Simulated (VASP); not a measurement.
Here is a VASP 6.6.1 calculation.

INCAR

```
PREC = Accurate
ENCUT = 700
EDIFF = 1E-6
ISMEAR = 0
SIGMA = 0.05
LREAL = F
LASPH = T
NELM = 200
ALGO = Normal
ISIF = 2
LWAVE = F
LCHARG = F
ISPIN = 2
MAGMOM = 2 0
LORBIT = 11
LMAXMIX = 4
LDAU = T
LDAUTYPE = 2
LDAUL = 2 -1
LDAUU = 6.2 0
LDAUJ = 0 0
LDAUPRINT = 1
GGA = PE
NBANDS = 23
GGA_COMPAT = F
```

The input KPOINTS:

```
Automatic mesh
0
Gamma
  10 10 10
```

POSCAR

```
NiO
1.0
    1.4381403700      0.8303107300      2.3308059600
   -1.4381403700      0.8303107300      2.3308059600
    0.0000000000     -1.6606214600      2.3308059600
Ni O
1 1
Direct
    1.0000000000      0.0000000000      0.0000000000
    0.5000000000      0.5000000000      0.5000000000
```

Potentials or basis: VASP PAW PBE potentials, release 64 (Ni_sv_GW, O).

Command:

```sh
$ cat potpaw_PBE.64/Ni_sv_GW/POTCAR potpaw_PBE.64/O/POTCAR > POTCAR
$ mpirun -np 1 vasp_std > vasp.out
```

Problem. Estimate the pressure.

Solution. 34.8 GPa.

Problem. What does it give for the site moments?

Solution. Ni +1.78; O +0.19 μB.

Problem. Estimate the net moment.

Solution. 2.00 μB per cell.

Eigenvalues of the final occupation matrices:
```csv
site,spin,trace,eigenvalues
site 1 d,1,4.76,0.94 0.94 0.94 0.97 0.97
site 1 d,2,3.01,0.11 0.11 0.93 0.93 0.93
```

Caveat: the cell stands under pressure; a cell with one magnetic atom can't hold antiferromagnetic order, which such compounds often take. The state reached can hang on the start; a lower one may exist.

Run time: the PBE+U single point behind this (2 atoms in its input) took 1.9 min of wall time on one MPI rank of Intel Xeon 6975P-C (Granite Rapids). The host was shared with other jobs, which can slow a run.
